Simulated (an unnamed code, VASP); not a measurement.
Two plane-wave programs on ZnSe

```xyz
2
Lattice="4.0148 0.0000 0.0000 -2.0074 3.4769 0.0001 0.0000 2.3180 3.2666" Properties=species:S:1:pos:R:3 pbc="T T T"
Zn    0.0000    0.0000    0.0018
Se    0.0000    2.3180    0.8149
```

Change from the starting cell: band edges of the strained film's bulk.

Alike in both runs: task single point; functional r2SCAN; k mesh 9 × 9 × 8; occupations gaussian, width 0.02 eV; no spin polarisation.

```csv
,VASP,unnamed code
version,VASP 6.6.1,unnamed code
potentials or method,"VASP PAW PBE potentials, release 64 (Zn, Se)","scalar-relativistic, plane waves, PAW"
plane-wave cutoff (eV),550,500
valence electrons in the cell,18,28
```

The unnamed code gave:

| Property | Result |
| --- | --- |
| gap on the k mesh at the Fermi level (eV) | 1.84 |
| least direct gap on the mesh (eV) | 1.84 |
| pressure (GPa) | -0.2 |
| traceless stress, the component that is largest in VASP (GPa) | 0.20 |

Q: Estimate VASP's values.

A: gap on the k mesh at the Fermi level (eV): 1.85; least direct gap on the mesh (eV): 1.85; pressure (GPa): -0.1; traceless stress, the component that is largest in VASP (GPa): 0.20.

VASP's potentials were made for PBE, not for r2SCAN. VASP's potentials hold 18 valence electrons a cell and the unnamed code's 28, so a difference there can come from the potentials and not from the codes.

Run times:

|  | VASP | unnamed code |
| --- | --- | --- |
| wall time | not given | 7.9 s |
| run on | 1 core | 8 threads |
| processor | virtual AMD Turin | Intel Xeon at 2.7 GHz |
| launch command | `mpirun -np 1 vasp_std > vasp.out` | `dft run input.yaml --threads 8 --pin off --max-ram 20480MiB --backend cpu --events-out ev --progress --plain --runs-dir out` |

Each run was timed once on a shared host, so it is rough. A run may also have computed things that aren't shown. The unnamed code was a development build. These times show the scale of the cost.
